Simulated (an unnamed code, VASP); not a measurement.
# ZrO2 in VASP and in the unnamed code

```
Zr O
1.0
    -2.00695    2.00695    5.34753
     2.00695   -2.00695    5.34753
     2.00695    2.00695   -5.34753
Zr O
2 4
Direct
  0.75000 0.25000 0.50000
  0.00000 0.00000 0.00000
  0.54863 0.04863 0.50000
  0.79863 0.79863 0.00000
  0.20137 0.20137 0.00000
  0.95137 0.45137 0.50000
```

Alike in both runs: task single point; functional PBEsol; k mesh 6 × 6 × 6; no spin polarisation.

```csv
,VASP,unnamed code
version,VASP 6.6.1,unnamed code
potentials or method,"VASP PAW PBE potentials, release 64 (Zr_sv, O)",plane waves
plane-wave cutoff (eV),600,420
occupations,"gaussian, width 0.01 eV",fixed
valence electrons in the cell,48,48
```

|  | VASP | unnamed code | unnamed code less VASP |
| --- | --- | --- | --- |
| gap on the k mesh at the Fermi level (eV) | 3.87 | 3.87 | +0.004 |
| pressure (GPa) | -2.0 | -2.2 | -0.22 |
| traceless stress, the component that is largest in VASP (GPa) | -0.10 | -0.14 | -0.037 |
| rms of the force components (eV/Å) | 0.020 | 0.023 | +0.0023 |

VASP's potentials were made for PBE, not for PBEsol. Atom by atom the forces differ by 0.002 eV/Å (rms over components).

Time and hardware:

- unnamed code: 2 s of wall time on 4 threads of an Arm Neoverse V1, started by `dft run input.yaml --threads 4 --pin off --max-ram 4608MiB --backend cpu --events-out ev --progress --plain --runs-dir out`.

Each run was timed once on a host shared with other jobs, which can slow it. A run may also have computed things that aren't shown. The unnamed code was a development build. These times show the scale of the cost.
